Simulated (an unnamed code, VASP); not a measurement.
# Two plane-wave programs on KCu3C

File INCAR:

```
SYSTEM = KCu3C
ALGO = Normal ; EDIFF = 1E-6
EDIFFG = -0.01 ; ENCUT = 600
GGA = PE ; IBRION = 2
ISIF = 3 ; ISMEAR = 0
LASPH = .TRUE. ; LCHARG = .FALSE.
LREAL = .FALSE. ; LWAVE = .FALSE.
NELM = 100 ; NSW = 100
PREC = Accurate ; SIGMA = 0.02
```

File KPOINTS:

```
k-points
0
G
  8 8 8
  0 0 0
```

Contents of POSCAR:

```
KCu3C
1.0
    4.1570778986      0.0000000000      0.0000000000
    0.0000000000      4.1570778986      0.0000000000
    0.0000000000      0.0000000000      4.1570778986
K Cu C
1 3 1
Direct
    0.0000000000      0.0000000000      0.0000000000
    0.5000000000      0.0000000000      0.5000000000
    0.0000000000      0.5000000000      0.5000000000
    0.5000000000      0.5000000000      0.0000000000
    0.5000000000      0.5000000000      0.5000000000
```

Input for the unnamed code:

```yaml
crystal:
  lattice:
    - [4.1570778986, 0.0, 0.0]
    - [0.0, 4.1570778986, 0.0]
    - [0.0, 0.0, 4.1570778986]
  atoms:
    - { symbol: K, position: [0.0, 0.0, 0.0] }
    - { symbol: Cu, position: [0.5, 0.0, 0.5] }
    - { symbol: Cu, position: [0.0, 0.5, 0.5] }
    - { symbol: Cu, position: [0.5, 0.5, 0.0] }
    - { symbol: C, position: [0.5, 0.5, 0.5] }
basis:
  ecutwfc: 420
kpoints:
  mp_grid: { grid: [8, 8, 8] }
hamiltonian:
  xc: pbe
scf:
  occupations: { method: gaussian, width: 0.02 }
output:
  forces: true
  stress: true
  eigenvalues: true
  write_density: true
  write_potential: true
  elf: true
  volumetric_format: npy
relax:
  adjacent_minimum: "off"
  f_tol: 0.01
  max_steps: 80
  cell: { stress_tol: 0.05 }
```

Change from the starting cell: species swapped into the Dy3PbC type (Pm-3m, No. 221).

Alike in both runs: task relaxation of cell and atoms; functional PBE; k mesh 8 × 8 × 8; occupations gaussian, width 0.02 eV; no spin polarisation.

|  | VASP | unnamed code |
| --- | --- | --- |
| version | VASP 6.6.1 | unnamed code |
| potentials or method | VASP PAW PBE potentials, release 64 (K_sv, Cu, C) | scalar-relativistic, plane waves, PAW |
| plane-wave cutoff (eV) | 600 | 420 |
| valence electrons in the cell | 46 | 70 |

|  | VASP | unnamed code | unnamed code less VASP |
| --- | --- | --- | --- |
| gap on the k mesh at the Fermi level, each at its own relaxed structure (eV) | none | none | - |
| relaxed volume (Å³/atom) | 14.43 | 14.37 | -0.057 |
| relaxed length of the cell vector where the two differ most in proportion (Å) | 4.163 | 4.158 | -0.0055 |

A gap of «none» marks a metal or a gap that the smearing closes. VASP's potentials hold 46 valence electrons a cell and the unnamed code's 70, so a difference there can come from the potentials and not from the codes.

How long it took:

|  | unnamed code | VASP |
| --- | --- | --- |
| wall time | 22 s | not given |
| run on | 1 thread | 1 core |
| processor | Arm Neoverse V1 | Intel Xeon 6975P-C (Granite Rapids) |
| launch command | `dft run input.yaml --threads 1 --pin off --max-ram 2048MiB --backend cpu --events-out ev --progress --plain --runs-dir out` | `mpirun -np 1 vasp_std > vasp.out` |

Each run was timed once on a host shared with other jobs, which can slow it. The unnamed code's time covers its whole relaxation, of 3 steps. The unnamed code was a development build.
